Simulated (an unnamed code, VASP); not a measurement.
**SiC in VASP and in the unnamed code**

```
Si C
1.0
     4.34800    0.00000    0.00000
     0.00000   -4.34800    0.00000
     0.00000    0.00000   -4.34800
Si C
4 4
Direct
  0.00000 0.51380 0.50000
  0.50000 0.00000 0.50000
  0.50000 0.50000 0.00000
  0.00000 0.00000 0.00000
  0.75000 0.75000 0.75000
  0.25000 0.25000 0.75000
  0.25000 0.75000 0.25000
  0.75000 0.25000 0.25000
```

Alike in both runs: task single point; functional r2SCAN; k mesh 6 × 6 × 6; occupations gaussian, width 0.05 eV; no spin polarisation.

|  | VASP | unnamed code |
| --- | --- | --- |
| version | VASP 6.6.1 | unnamed code |
| potentials or method | VASP PAW PBE potentials, release 64 (Si, C) | scalar-relativistic, plane waves, PAW |
| plane-wave cutoff (eV) | 520 | 500 |
| valence electrons in the cell | 32 | 32 |

The unnamed code gave:

```
gap on the k mesh at the Fermi level (eV)                     : 1.47
least direct gap on the mesh (eV)                             : 1.47
pressure (GPa)                                                : 1.4
traceless stress, the component that is largest in VASP (GPa) : 0.94
rms of the force components (eV/Å)                            : 0.379
```

Problem. What did VASP give for the same quantities?

Solution. gap on the k mesh at the Fermi level (eV): 1.48; least direct gap on the mesh (eV): 1.48; pressure (GPa): 1.3; traceless stress, the component that is largest in VASP (GPa): 0.93; rms of the force components (eV/Å): 0.378.

VASP's potentials were made for PBE, not for r2SCAN. Atom by atom the forces differ by 0.001 eV/Å (rms over components).

How long it took:

|  | VASP | unnamed code |
| --- | --- | --- |
| wall time | not given | 4.5 s |
| run on | 1 core | 2 threads |
| processor | AMD EPYC 7R13 (Zen 3) | Intel Xeon 6975P-C (Granite Rapids) |
| launch command | `mpirun -np 1 vasp_std > vasp.out` | `dft run input.yaml --threads 2 --pin off --max-ram 5120MiB --backend cpu --events-out ev --progress --plain --runs-dir out` |

Each run was timed once on a host shared with other jobs, which can slow it. A time includes anything else that the run computed. The unnamed code was a development build. These times show the scale of the cost.
